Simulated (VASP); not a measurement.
# SrPrI (P4/mmm) in VASP: notebook, part 2 of 3

VASP 6.6.1.

### Step 4. Relaxation of cell and atoms, PBE

INCAR reads:

```
SYSTEM = SrPrI
ALGO = Normal
EDIFF = 1E-7
EDIFFG = -0.04
ENCUT = 500
GGA = PE
GGA_COMPAT = .False.
IBRION = 2
ISIF = 3
ISMEAR = 0
LASPH = .True.
LCHARG = .False.
LMAXMIX = 6
LREAL = .False.
LWAVE = .False.
NELM = 200
NELMIN = 4
NSW = 90
PREC = Accurate
SIGMA = 0.1
```

KPOINTS reads:

```
k-points
0
Gamma
  4 4 4
  0 0 0
```

POSCAR reads:

```
SrPrI
1.0
    4.5289955200      0.0000000000      0.0000000000
    0.0000000000      4.5289955200      0.0000000000
    0.0000000000      0.0000000000      5.9348386600
Sr Pr I
1 1 1
Direct
    0.5000000000      0.5000000000      0.0000000000
    0.5000000000      0.5000000000      0.5000000000
    0.0000000000      0.0000000000      0.0000000000
```

Potentials or basis: VASP PAW PBE potentials, release 64 (Sr_sv, Pr_3, I), 4f in core.

On the command line:

```
$ cat potpaw_PBE.64/Sr_sv/POTCAR potpaw_PBE.64/Pr_3/POTCAR potpaw_PBE.64/I/POTCAR > POTCAR
$ mpirun -np 1 vasp_std > vasp.out
```

OUTCAR:

```text
SYSTEM = SrPrI
   EDIFF = 1E-7
   EDIFFG = -0.04
   ENCUT = 500
   GGA = PE
   IBRION = 2
   ISIF = 3
   ISMEAR = 0
   LASPH = .True.
   LREAL = .False.
   NELM = 200
   NELMIN = 4
   NSW = 90
   PREC = Accurate

 ion  position               nearest neighbor table
   1  0.500  0.500  0.000-   2 2.97   2 2.97   3 3.20   3 3.20   3 3.20   3 3.20
   2  0.500  0.500  0.500-   1 2.97   1 2.97
   3  0.000  0.000  0.000-   1 3.20   1 3.20   1 3.20   1 3.20

  LATTYP: Found a simple tetragonal cell.
 ALAT       =     4.5289955200
 C/A-ratio  =     1.3104094791

  Lattice vectors:

 A1 = (   4.5289955200,   0.0000000000,   0.0000000000)
 A2 = (   0.0000000000,   4.5289955200,   0.0000000000)
 A3 = (   0.0000000000,   0.0000000000,   5.9348386600)

Analysis of symmetry for initial positions (statically):
=====================================================================
 Subroutine PRICEL returns:
 Original cell was already a primitive cell.

 Routine SETGRP: Setting up the symmetry group for a
 simple tetragonal supercell.

 Subroutine GETGRP returns: Found 16 space group operations
 (whereof 16 operations were pure point group operations)
 out of a pool of 16 trial point group operations.

The static configuration has the point symmetry D_4h.

Analysis of symmetry for dynamics (positions and initial velocities):
=====================================================================
 Subroutine PRICEL returns:
 Original cell was already a primitive cell.

 Routine SETGRP: Setting up the symmetry group for a
 simple tetragonal supercell.

 Subroutine GETGRP returns: Found 16 space group operations
 (whereof 16 operations were pure point group operations)
 out of a pool of 16 trial point group operations.

The dynamic configuration has the point symmetry D_4h.

 Subroutine INISYM returns: Found 16 space group operations
 (whereof 16 operations are pure point group operations),
 and found     1 'primitive' translations

----------------------------------------------------------------------------------------

                                     Primitive cell

  volume of cell :     121.7342

  direct lattice vectors                    reciprocal lattice vectors
     4.528995520  0.000000000  0.000000000     0.220799512  0.000000000  0.000000000
     0.000000000  4.528995520  0.000000000     0.000000000  0.220799512  0.000000000
     0.000000000  0.000000000  5.934838660     0.000000000  0.000000000  0.168496577

  length of vectors
     4.528995520  4.528995520  5.934838660     0.220799512  0.220799512  0.168496577

  position of ions in fractional coordinates (direct lattice)
     0.500000000  0.500000000  0.000000000
     0.500000000  0.500000000  0.500000000
     0.000000000  0.000000000  0.000000000

  ion indices of the primitive-cell ions
   primitive index   ion index
                 1           1
                 2           2
                 3           3

----------------------------------------------------------------------------------------

 KPOINTS: k-points

Automatic generation of k-mesh.
 Grid dimensions read from file:
 generate k-points for:    4    4    4

 Generating k-lattice:

  Cartesian coordinates                     Fractional coordinates (reciprocal lattice)
     0.055199878  0.000000000  0.000000000     0.250000000  0.000000000  0.000000000
     0.000000000  0.055199878  0.000000000     0.000000000  0.250000000  0.000000000
     0.000000000  0.000000000  0.042124144     0.000000000  0.000000000  0.250000000

  Length of vectors
     0.055199878  0.055199878  0.042124144

  Shift w.r.t. Gamma in fractional coordinates (k-lattice)
     0.000000000  0.000000000  0.000000000

 Subroutine IBZKPT returns following result:
 ===========================================

 Found     18 irreducible k-points:

 Following reciprocal coordinates:
            Coordinates               Weight
  0.000000  0.000000  0.000000      1.000000
  0.250000  0.000000  0.000000      4.000000
  0.500000  0.000000  0.000000      2.000000
  0.250000  0.250000  0.000000      4.000000
  0.500000  0.250000  0.000000      4.000000
  0.500000  0.500000  0.000000      1.000000
[... 10 lines left out ...]
  0.500000  0.250000  0.500000      4.000000
  0.500000  0.500000  0.500000      1.000000
   k-points           NKPTS =     18   k-points in BZ     NKDIM =     18   number of bands    NBANDS=     18
   number of dos      NEDOS =    301   number of ions     NIONS =      3
   total plane-waves  NPLWV =  62208
   dimension x,y,z NGX =    36 NGY =   36 NGZ =   48
   dimension x,y,z NGXF=    72 NGYF=   72 NGZF=   96
   ions per type =               1   1   1
   NGX,Y,Z   is equivalent  to a cutoff of  13.21, 13.21, 13.45 a.u.
   NGXF,Y,Z  is equivalent  to a cutoff of  26.43, 26.43, 26.89 a.u.
 SYSTEM =  SrPrI
   PREC   = accura    normal or accurate (medium, high low for compatibility)
   ISTART =      0    job   : 0-new  1-cont  2-samecut
   ICHARG =      2    charge: 1-file 2-atom 10-const
   ISPIN  =      1    spin polarized calculation?
   LNONCOLLINEAR =      F non collinear calculations
   LSORBIT =      F    spin-orbit coupling
   LASPH  =      T    aspherical Exc in radial PAW
   ENCUT  =  500.0 eV  36.75 Ry    6.06 a.u.   8.26  8.26 10.82*2*pi/ulx,y,z
   NELM   =    200;   NELMIN=  4; NELMDL= -5     # of ELM steps
   EDIFF  = 0.1E-06   stopping-criterion for ELM
   LREAL  =      F    real-space projection
   EDIFFG = -.4E-01   stopping-criterion for IOM
   NSW    =     90    number of steps for IOM
   IBRION =      2    ionic relax: 0-MD 1-quasi-New 2-CG
   NFREE  =      1    steps in history (QN), initial steepest desc. (CG)
   ISIF   =      3    stress and relaxation
   ISYM   =      2    0-nonsym 1-usesym 2-fastsym
   POTIM  = 0.5000    time-step for ionic-motion
   TEBEG  =    0.0;   TEEND  =   0.0 temperature during run
   PSTRESS=    0.0 pullay stress
   NELECT =      28.0000    total number of electrons
   NUPDOWN=      -1.0000    fix difference up-down
   EMIN   =  10.00;   EMAX   =-10.00  energy-range for DOS
   EFERMI =   0.00;   METHOD = LEGACY
   ISMEAR =     0;   SIGMA  =   0.10  broadening in eV -4-tet -1-fermi 0-gaus
   EFERMI_NEDOS =   21; number of points for ismear=-14 and -15
   IALGO  =     38    algorithm
   IMIX   =      4    mixing-type and parameters
     AMIX     =   0.40;   BMIX     =  1.00
     AMIX_MAG =   1.60;   BMIX_MAG =  1.00
  volume/ion in A,a.u.               =      40.58       273.83
  Fermi-wavevector in a.u.,A,eV,Ry     =   1.003052  1.895493 13.688992  1.006113
  Thomas-Fermi vector in A             =   2.135578
   LORBIT       =      0    0 simple, 1 ext, 2 COOP (PROOUT), +10 PAW based schemes
   GGA     = PE    functional components
   LHFCALC =     F    Hartree Fock is set to
   AEXX    =    0.0000 exact exchange contribution
   IVDW    =     0    specifies the selected vdW correction
   LEPSILON=     F    determine dielectric tensor
   LRPA    =     F    only Hartree local field effects (RPA)
 conjugate gradient relaxation of ions
 non-spin polarized calculation
 Gauss-broadening in eV      SIGMA  =   0.10
  energy-cutoff  :      500.00
  volume of cell :      121.73
 maximum number of plane-waves:      3105
 NGX is ok and might be reduce to    36
   NGX = 17   NGY = 17   NGZ = 21

--------------------------------------- Ionic step        1  -------------------------------------------

 number of electron      28.0000001 magnetization

 Free energy of the ion-electron system (eV)
  ---------------------------------------------------
  ext. energy  EPLUGINS =         0.00000000
  ---------------------------------------------------
  free energy    TOTEN  =        -6.73156466 eV

  energy without entropy =       -6.70433359  energy(sigma->0) =       -6.71794913

------------------------ aborting loop because EDIFF is reached ----------------------------------------

  FORCE on cell =-STRESS in cart. coord.  units (eV):
  Direction    XX          YY          ZZ          XY          YZ          ZX
  --------------------------------------------------------------------------------------
  -------------------------------------------------------------------------------------
  Total       -0.5928484     -0.5928484      7.5042887      0.0000000     -0.0000000      0.0000000
  in kB       -7.8026387     -7.8026387     98.7659893      0.0000000     -0.0000000      0.0000000
  external PRESSURE =      27.7202373 kB  Pullay stress =       0.0000000 kB
[... 207 lines left out ...]
  energy  without entropy=       -7.6544688639  energy(sigma->0) =       -7.67506774

--------------------------------------- Ionic step        7  -------------------------------------------

 number of electron      28.0000002 magnetization

 Free energy of the ion-electron system (eV)
  ---------------------------------------------------
  ext. energy  EPLUGINS =         0.00000000
  ---------------------------------------------------
  free energy    TOTEN  =        -7.69599828 eV

  energy without entropy =       -7.65515506  energy(sigma->0) =       -7.67557667

 E-fermi :   2.5842     XC(G=0):  -7.5391

 val. band max:        2.5826716026   @ k =   0.5000   0.2500   0.0000
 cond. band min:       2.5875978594   @ k =   0.5000   0.0000   0.2500
 fundamental gap:      0.0049262568
 Fermi energy:         2.5842261136

 k-point     1 :       0.0000    0.0000    0.0000
  band No.  band energies     occupation
      1     -35.2633      2.00000
      2     -34.0929      2.00000
      3     -17.1117      2.00000
      4     -17.1117      2.00000
      5     -17.1014      2.00000
      6     -16.1777      2.00000
[... 10 lines left out ...]
     17       3.6140      0.00000
     18       3.6140      0.00000
[... 385 lines left out ...]
  FREE ENERGIE OF THE ION-ELECTRON SYSTEM (eV)
  ---------------------------------------------------
  free  energy   TOTEN  =        -7.6959982784 eV

  energy  without entropy=       -7.6551550572  energy(sigma->0) =       -7.67557667

 reached required accuracy - stopping structural energy minimisation
```

OSZICAR:

```text
N       E                     dE             d eps       ncg     rms          rms(c)
DAV:   1     0.185997390483E+03    0.18600E+03   -0.12422E+04   648   0.128E+03
DAV:   2     0.883741809650E+01   -0.17716E+03   -0.17389E+03   688   0.295E+02
DAV:   3    -0.643438529832E+01   -0.15272E+02   -0.14673E+02  1196   0.649E+01
[... 87 lines left out ...]
DAV:   3    -0.769568988372E+01    0.15900E-02   -0.74807E-03   954   0.465E-01    0.130E-01
DAV:   4    -0.769580800807E+01   -0.11812E-03   -0.57907E-04  1000   0.924E-02    0.113E-01
DAV:   5    -0.769596510919E+01   -0.15710E-03   -0.24163E-04  1068   0.722E-02    0.400E-02
DAV:   6    -0.769599580407E+01   -0.30695E-04   -0.45558E-05  1230   0.343E-02    0.666E-03
DAV:   7    -0.769599829005E+01   -0.24860E-05   -0.50648E-06  1062   0.927E-03    0.308E-03
DAV:   8    -0.769599827835E+01    0.11695E-07   -0.39177E-07   626   0.282E-03
   7 F= -.76959983E+01 E0= -.76755767E+01  d E =-.185107E-01
```

CONTCAR:

```text
SrPrI
   1.00000000000000
     4.5008185366339077    0.0000000000000000    0.0000000000000000
     0.0000000000000000    4.5008185366339077   -0.0000000000000000
     0.0000000000000000   -0.0000000000000000    7.8001953743837866
  Sr              Pr              I
     1     1     1
Direct
     0.5000000000000000    0.5000000000000000    0.0000000000000000
     0.5000000000000000    0.5000000000000000    0.5000000000000000
     0.0000000000000000    0.0000000000000000    0.0000000000000000

  0.00000000E+00  0.00000000E+00  0.00000000E+00
  0.00000000E+00  0.00000000E+00  0.00000000E+00
  0.00000000E+00  0.00000000E+00  0.00000000E+00
```

Run time: 5.8 min. Hardware: 1 thread of Intel Xeon Platinum 8488C (Sapphire Rapids), shared host; peak memory 0.28 GiB.

Results:

* Free energy: -7.6960 eV
* Relaxed volume: 52.67 Å³/atom
* Relaxed cell: a = 4.501 Å, b = 4.501 Å, c = 7.800 Å, α = 90.00°, β = 90.00°, γ = 90.00°
* Space group after relaxing (to 0.1 Å): P4/mmm (No. 123)
* Energy gained by relaxing: 321.5 meV/atom
* Ionic steps: 7
* Pressure after relaxing: 0.0 GPa
* Band gap on the k mesh: zero (bands 14 and 15 overlap by 0.88 eV)

Stress tensor (GPa, compression positive):
```
 0.02  0.00  0.00
 0.00  0.02  0.00
 0.00  0.00 -0.10
```

The path:
```csv
step,energy change (eV),largest force (eV/Å),pressure (GPa),volume (Å³)
1,0.0000,0.0000,2.77,121.73
2,-0.6841,0.0000,1.77,133.84
3,-0.9190,0.0000,1.09,145.14
4,-0.9453,0.0000,0.83,150.04
5,-0.9459,0.0000,0.78,151.20
6,-0.9641,0.0000,-0.11,158.99
7,-0.9644,0.0000,-0.02,158.01
```

Final structure:
```xyz
3
Lattice="4.5008 0.0000 0.0000 0.0000 4.5008 0.0000 0.0000 0.0000 7.8002" Properties=species:S:1:pos:R:3 pbc="T T T"
Sr    2.2504    2.2504    0.0000
Pr    2.2504    2.2504    3.9001
I     0.0000    0.0000    0.0000
```

Caveat: the volume moved by over 15 % at a fixed basis, so the end points are rough; spin-orbit coupling is left out, which moves the levels of the heavy elements; the 4f electrons are frozen in the core, so they carry no moment and show no levels; the run has no spin polarisation.

### Step 5. Single point, PBE

This run uses another cell than the first one, of 52.30 Å³/atom.

INCAR reads:

```
PREC = Accurate
ENCUT = 500
EDIFF = 1E-6
ISMEAR = 0
SIGMA = 0.1
LREAL = False
LASPH = True
NELM = 200
ALGO = Normal
ISIF = 2
LWAVE = False
LCHARG = False
GGA = PE
NBANDS = 21
GGA_COMPAT = False
LMAXMIX = 6
```

KPOINTS reads:

```
regular mesh
0
Gamma
  10 10 6
```

POSCAR reads:

```
SrPrI
1.0
    4.5108262751      0.0000000000      0.0000000000
    0.0000000000      4.5108262751      0.0000000000
    0.0000000000      0.0000000000      7.7103793337
Sr Pr I
1 1 1
Direct
    0.5000000000      0.5000000000      0.0000000000
    0.5000000000      0.5000000000      0.5000000000
    0.0000000000      0.0000000000      0.0000000000
```

On the command line:

```
$ cat potpaw_PBE.64/Sr_sv/POTCAR potpaw_PBE.64/Pr_3/POTCAR potpaw_PBE.64/I/POTCAR > POTCAR
$ mpirun -np 1 vasp_std > vasp.out
```

Run time: 4.8 min. Hardware: 1 thread of Intel Xeon Platinum 8488C (Sapphire Rapids), shared host; peak memory 0.47 GiB.

Results (log left out):

```
Free energy            : -7.6906 eV
Pressure               : 0.0 GPa
Band gap on the k mesh : zero (bands 14 and 15 overlap by 0.86 eV)
```

Levels at points of the mesh, in eV from the Fermi level:
| k point | band 10 | band 11 | band 12 | band 13 | band 14 | band 15 | band 16 | band 17 | band 18 | band 19 |
| --- | --- | --- | --- | --- | --- | --- | --- | --- | --- | --- |
| (0.00, 0.00, 0.00) | -4.49 | -4.16 | -4.16 | -2.37 | -0.53 | -0.49 | 0.20 | 1.01 | 1.01 | 1.74 |
| (0.50, 0.00, 0.00) | -5.94 | -4.83 | -4.45 | -1.05 | -0.10 | 0.31 | 0.38 | 1.27 | 1.28 | 1.28 |
| (0.50, 0.50, 0.00) | -4.99 | -4.99 | -4.02 | -0.63 | -0.42 | -0.42 | -0.33 | 2.21 | 2.21 | 2.39 |
| (0.00, 0.00, 0.50) | -4.64 | -4.16 | -4.16 | -1.46 | -0.47 | -0.20 | -0.16 | 0.40 | 1.48 | 1.48 |
| (0.50, 0.00, 0.50) | -5.92 | -4.83 | -4.44 | -0.98 | -0.14 | 0.33 | 0.96 | 1.04 | 1.25 | 1.57 |
| (0.50, 0.50, 0.50) | -5.00 | -5.00 | -4.06 | -0.10 | 0.37 | 0.37 | 0.48 | 0.48 | 0.48 | 1.06 |

Caveat: spin-orbit coupling is left out, which moves the levels of the heavy elements; the 4f electrons are frozen in the core, so they carry no moment and show no levels; the run has no spin polarisation.

(Continued in part 3 of 3.)

The gap in the log of VASP goes by the Fermi energy; the results here count the filled bands.